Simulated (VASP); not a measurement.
# As in VASP: single point with PBE+D3(BJ)

Aim: the single point of As with PBE+D3(BJ).

All numbers are computed with VASP 6.6.1; they aren't measurements. Logs are shortened: lines on timing, memory, paths and dates and some standing lists are left out, and cuts for length are marked.

### 1 The cell of the first run

The cell holds a slab with vacuum, 2 atoms: a = 3.571 Å, b = 3.571 Å, c = 16.898 Å, α = 90.00°, β = 90.00°, γ = 120.00°.

### 2 Single point, PBE+D3(BJ)

Contents of INCAR:

```
SYSTEM = As
PREC = Accurate ; ENCUT = 400
EDIFF = 1E-6 ; ISMEAR = 0
SIGMA = 0.05 ; LREAL = .False.
LASPH = .True. ; NELM = 120
ALGO = Normal ; ISIF = 2
LWAVE = .False. ; LCHARG = .False.
LDIPOL = .True. ; IDIPOL = 3
DIPOL = 0.5 0.5 0.278 ; GGA = PE
IVDW = 12 ; NBANDS = 22
GGA_COMPAT = .False. ; NELMDL = -8
```

Contents of KPOINTS:

```
Automatic mesh
0
Gamma
  9 9 1
  0 0 0
```

Contents of POSCAR:

```
As
1.0
    3.5713375816      0.0000000000      0.0000000000
   -1.7856687908      3.0928690711      0.0000000000
    0.0000000000      0.0000000000     16.8976395127
As
2
Direct
    0.3333333333      0.6666666667      0.3194315696
    0.6666666667      0.3333333333      0.2367194540
```

Potentials or basis: VASP PAW PBE potentials, release 64 (As_d).

On the command line:

```console
$ cat potpaw_PBE.64/As_d/POTCAR > POTCAR
$ mpirun -np 1 vasp_std > vasp.out
```

OUTCAR:

```text
SYSTEM = As
   PREC = Accurate
   ENCUT = 400
   EDIFF = 1E-6
   ISMEAR = 0
   LREAL = .False.
   LASPH = .True.
   NELM = 120
   ISIF = 2
   GGA = PE
   IVDW = 12
   NELMDL = -8
 IVDW          = 12

 ion  position               nearest neighbor table
   1  0.333  0.667  0.319-   2 2.49   2 2.49   2 2.49
   2  0.667  0.333  0.237-   1 2.49   1 2.49   1 2.49

  LATTYP: Found a hexagonal cell.
 ALAT       =     3.5713375816
 C/A-ratio  =     4.7314596077

  Lattice vectors:

 A1 = (   3.5713375816,   0.0000000000,   0.0000000000)
 A2 = (  -1.7856687908,   3.0928690711,   0.0000000000)
 A3 = (   0.0000000000,   0.0000000000,  16.8976395127)

Analysis of symmetry for initial positions (statically):
=====================================================================
 Subroutine PRICEL returns:
 Original cell was already a primitive cell.

 Routine SETGRP: Setting up the symmetry group for a
 hexagonal supercell.

 Subroutine GETGRP returns: Found 12 space group operations
 (whereof  6 operations were pure point group operations)
 out of a pool of 24 trial point group operations.

The static configuration has the point symmetry C_3v.
 The point group associated with its full space group is D_3d.

Analysis of symmetry for dynamics (positions and initial velocities):
=====================================================================
 Subroutine PRICEL returns:
 Original cell was already a primitive cell.

 Routine SETGRP: Setting up the symmetry group for a
 hexagonal supercell.

 Subroutine GETGRP returns: Found 12 space group operations
 (whereof  6 operations were pure point group operations)
 out of a pool of 24 trial point group operations.

The dynamic configuration has the point symmetry C_3v.
 The point group associated with its full space group is D_3d.

 Subroutine INISYM returns: Found 12 space group operations
 (whereof  6 operations are pure point group operations),
 and found     1 'primitive' translations

----------------------------------------------------------------------------------------

                                     Primitive cell

  volume of cell :     186.6459

  direct lattice vectors                    reciprocal lattice vectors
     3.571337582  0.000000000  0.000000000     0.280007134  0.161662194  0.000000000
    -1.785668791  3.092869071  0.000000000     0.000000000  0.323324388  0.000000000
     0.000000000  0.000000000 16.897639513     0.000000000  0.000000000  0.059179864

  length of vectors
     3.571337582  3.571337582 16.897639513     0.323324388  0.323324388  0.059179864

  position of ions in fractional coordinates (direct lattice)
     0.333333333  0.666666667  0.319431570
     0.666666667  0.333333333  0.236719454

  ion indices of the primitive-cell ions
   primitive index   ion index
                 1           1
                 2           2

----------------------------------------------------------------------------------------

 KPOINTS: Automatic mesh

Automatic generation of k-mesh.
 Grid dimensions read from file:
 generate k-points for:    9    9    1

 Generating k-lattice:

  Cartesian coordinates                     Fractional coordinates (reciprocal lattice)
     0.031111904  0.017962466  0.000000000     0.111111111 -0.000000000  0.000000000
     0.000000000  0.035924932  0.000000000     0.000000000  0.111111111  0.000000000
     0.000000000  0.000000000  0.059179864     0.000000000  0.000000000  1.000000000

  Length of vectors
     0.035924932  0.035924932  0.059179864

  Shift w.r.t. Gamma in fractional coordinates (k-lattice)
     0.000000000  0.000000000  0.000000000

 Subroutine IBZKPT returns following result:
 ===========================================

 Found     12 irreducible k-points:

 Following reciprocal coordinates:
            Coordinates               Weight
  0.000000  0.000000  0.000000      1.000000
  0.111111 -0.000000  0.000000      6.000000
  0.222222 -0.000000  0.000000      6.000000
  0.333333 -0.000000  0.000000      6.000000
  0.444444 -0.000000  0.000000      6.000000
  0.111111  0.111111  0.000000      6.000000
  0.222222  0.111111  0.000000     12.000000
  0.333333  0.111111  0.000000     12.000000
  0.444444  0.111111  0.000000      6.000000
  0.222222  0.222222  0.000000      6.000000
  0.333333  0.222222  0.000000     12.000000
  0.333333  0.333333  0.000000      2.000000
   k-points           NKPTS =     12   k-points in BZ     NKDIM =     12   number of bands    NBANDS=     22
   number of dos      NEDOS =    301   number of ions     NIONS =      2
   total plane-waves  NPLWV =  64512
   dimension x,y,z NGX =    24 NGY =   24 NGZ =  112
   dimension x,y,z NGXF=    48 NGYF=   48 NGZF=  224
   ions per type =               2
   NGX,Y,Z   is equivalent  to a cutoff of  11.17, 11.17, 11.02 a.u.
   NGXF,Y,Z  is equivalent  to a cutoff of  22.34, 22.34, 22.04 a.u.
 SYSTEM =  As
   PREC   = accura    normal or accurate (medium, high low for compatibility)
   ISTART =      0    job   : 0-new  1-cont  2-samecut
   ICHARG =      2    charge: 1-file 2-atom 10-const
   ISPIN  =      1    spin polarized calculation?
   LNONCOLLINEAR =      F non collinear calculations
   LSORBIT =      F    spin-orbit coupling
   LASPH  =      T    aspherical Exc in radial PAW
   ENCUT  =  400.0 eV  29.40 Ry    5.42 a.u.   5.82  5.82 27.56*2*pi/ulx,y,z
   NELM   =    120;   NELMIN=  2; NELMDL= -8     # of ELM steps
   EDIFF  = 0.1E-05   stopping-criterion for ELM
   LREAL  =      F    real-space projection
[... 7 lines left out ...]
   TEBEG  =    0.0;   TEEND  =   0.0 temperature during run
   PSTRESS=    0.0 pullay stress
   NELECT =      30.0000    total number of electrons
   NUPDOWN=      -1.0000    fix difference up-down
   EMIN   =  10.00;   EMAX   =-10.00  energy-range for DOS
   EFERMI =   0.00;   METHOD = LEGACY
   ISMEAR =     0;   SIGMA  =   0.05  broadening in eV -4-tet -1-fermi 0-gaus
   EFERMI_NEDOS =   21; number of points for ismear=-14 and -15
   IALGO  =     38    algorithm
   IMIX   =      4    mixing-type and parameters
     AMIX     =   0.40;   BMIX     =  1.00
     AMIX_MAG =   1.60;   BMIX_MAG =  1.00
  volume/ion in A,a.u.               =      93.32       629.77
  Fermi-wavevector in a.u.,A,eV,Ry     =   0.890107  1.682059 10.779777  0.792291
  Thomas-Fermi vector in A             =   2.011755
   LORBIT       =      0    0 simple, 1 ext, 2 COOP (PROOUT), +10 PAW based schemes
   GGA     = PE    functional components
   LHFCALC =     F    Hartree Fock is set to
   AEXX    =    0.0000 exact exchange contribution
   IVDW    =    12    specifies the selected vdW correction
   LEPSILON=     F    determine dielectric tensor
   LRPA    =     F    only Hartree local field effects (RPA)
 non-spin polarized calculation
 Gauss-broadening in eV      SIGMA  =   0.05
  energy-cutoff  :      400.00
  volume of cell :      186.65
 maximum number of plane-waves:      3409
 NGX is ok and might be reduce to    24

 dipolmoment           0.000000      0.000000      0.000028 electrons x Angstroem

 number of electron      30.0000006 magnetization

 dipolmoment           0.000000      0.000000     -0.000004 electrons x Angstroem

 Free energy of the ion-electron system (eV)
  ---------------------------------------------------
  ext. energy  EPLUGINS =         0.00000000
  ---------------------------------------------------
  free energy    TOTEN  =        -9.35229446 eV

  energy without entropy =       -9.35229446  energy(sigma->0) =       -9.35229446

 E-fermi :  -3.1837     XC(G=0):  -3.2689

 val. band max:       -3.3979921150   @ k =   0.0000   0.0000   0.0000
 cond. band min:      -1.8451139321   @ k =   0.3333  -0.0000   0.0000
 fundamental gap:      1.5528781829
 Fermi energy:        -3.1836722887

 k-point     1 :       0.0000    0.0000    0.0000
  band No.  band energies     occupation
      1     -38.6005      2.00000
      2     -38.6005      2.00000
      3     -38.5602      2.00000
      4     -38.5602      2.00000
      5     -38.5100      2.00000
      6     -38.4847      2.00000
[... 14 lines left out ...]
     21       2.7347      0.00000
     22       3.5582      0.00000

 k-point     2 :       0.1111   -0.0000    0.0000
  band No.  band energies     occupation
      1     -38.6001      2.00000
      2     -38.5968      2.00000
      3     -38.5592      2.00000
      4     -38.5573      2.00000
      5     -38.5095      2.00000
      6     -38.4867      2.00000
[... 14 lines left out ...]
     21       2.9128      0.00000
     22       3.7571      0.00000

 k-point     3 :       0.2222   -0.0000    0.0000
  band No.  band energies     occupation
      1     -38.5991      2.00000
      2     -38.5872      2.00000
      3     -38.5562      2.00000
      4     -38.5494      2.00000
      5     -38.5084      2.00000
      6     -38.4922      2.00000
[... 14 lines left out ...]
     21       3.4158      0.00000
     22       4.1956      0.00000

 k-point     4 :       0.3333   -0.0000    0.0000
  band No.  band energies     occupation
      1     -38.5977      2.00000
      2     -38.5762      2.00000
      3     -38.5485      2.00000
      4     -38.5383      2.00000
      5     -38.5082      2.00000
      6     -38.5008      2.00000
[... 14 lines left out ...]
     21       3.8590      0.00000
     22       4.8994      0.00000

 k-point     5 :       0.4444   -0.0000    0.0000
  band No.  band energies     occupation
      1     -38.5968      2.00000
      2     -38.5706      2.00000
      3     -38.5328      2.00000
      4     -38.5263      2.00000
      5     -38.5150      2.00000
      6     -38.5113      2.00000
[... 117 lines left out ...]
 k-point    10 :       0.2222    0.2222    0.0000
  band No.  band energies     occupation
      1     -38.5984      2.00000
      2     -38.5650      2.00000
      3     -38.5490      2.00000
      4     -38.5321      2.00000
      5     -38.5093      2.00000
      6     -38.5060      2.00000
[... 14 lines left out ...]
     21       4.2312      0.00000
     22       5.1808      0.00000

 k-point    11 :       0.3333    0.2222    0.0000
  band No.  band energies     occupation
      1     -38.5981      2.00000
      2     -38.5561      2.00000
      3     -38.5398      2.00000
      4     -38.5231      2.00000
      5     -38.5186      2.00000
      6     -38.5075      2.00000
[... 14 lines left out ...]
     21       5.0525      0.00000
     22       5.5261      0.00000

 k-point    12 :       0.3333    0.3333    0.0000
  band No.  band energies     occupation
      1     -38.5982      2.00000
      2     -38.5432      2.00000
      3     -38.5431      2.00000
      4     -38.5315      2.00000
      5     -38.5082      2.00000
      6     -38.5051      2.00000
[... 14 lines left out ...]
     21       5.5926      0.00000
     22       6.4066      0.00000

------------------------ aborting loop because EDIFF is reached ----------------------------------------

 vacuum level on the upper side and lower side of the slab       (xc-potential included)        -0.124        -0.124

 Edisp (eV)   -0.42453

 E8    (eV) :    -0.1923

  FORCE on cell =-STRESS in cart. coord.  units (eV):
  Direction    XX          YY          ZZ          XY          YZ          ZX
  --------------------------------------------------------------------------------------
  -------------------------------------------------------------------------------------
  Total      -0.04721    -0.04721    -0.03631     0.00000     0.00000     0.00000
  in kB      -0.40523    -0.40523    -0.31172     0.00000     0.00000     0.00000
  external pressure =       -0.37 kB  Pullay stress =        0.00 kB

 VOLUME and BASIS-vectors are now :
 -----------------------------------------------------------------------------
  energy-cutoff  :      400.00
  volume of cell :      186.65
      direct lattice vectors                 reciprocal lattice vectors
     3.571337582  0.000000000  0.000000000     0.280007134  0.161662194  0.000000000
    -1.785668791  3.092869071  0.000000000     0.000000000  0.323324388  0.000000000
     0.000000000  0.000000000 16.897639513     0.000000000  0.000000000  0.059179864

 POSITION                                       TOTAL-FORCE (eV/Angst)
 -----------------------------------------------------------------------------------
     -0.00000      2.06191      5.39764         0.000000     -0.000000      0.026606
      1.78567      1.03096      4.00000        -0.000000      0.000000     -0.026606
 -----------------------------------------------------------------------------------
    total drift:                                0.000000     -0.000000     -0.000471

  FREE ENERGIE OF THE ION-ELECTRON SYSTEM (eV)
  ---------------------------------------------------
  free  energy   TOTEN  =        -9.7768266067 eV

  energy  without entropy=       -9.7768266067  energy(sigma->0) =       -9.77682661

 vacuum level on the upper side and lower side of the slab         1.790         1.791
```

It took 42 s on 1 thread of AMD EPYC 7R13 (Zen 3), shared host; peak memory 0.2 GiB.

Results:

```
Free energy                : -9.7768 eV
Largest force              : 0.027 eV/Å
Band gap on the k mesh     : 1.55 eV (least direct gap 2.04 eV)
Dispersion energy per atom : -0.212 eV
```

Forces on the atoms (eV/Å):
```
As   0.000  0.000  0.027
As   0.000  0.000 -0.027
```
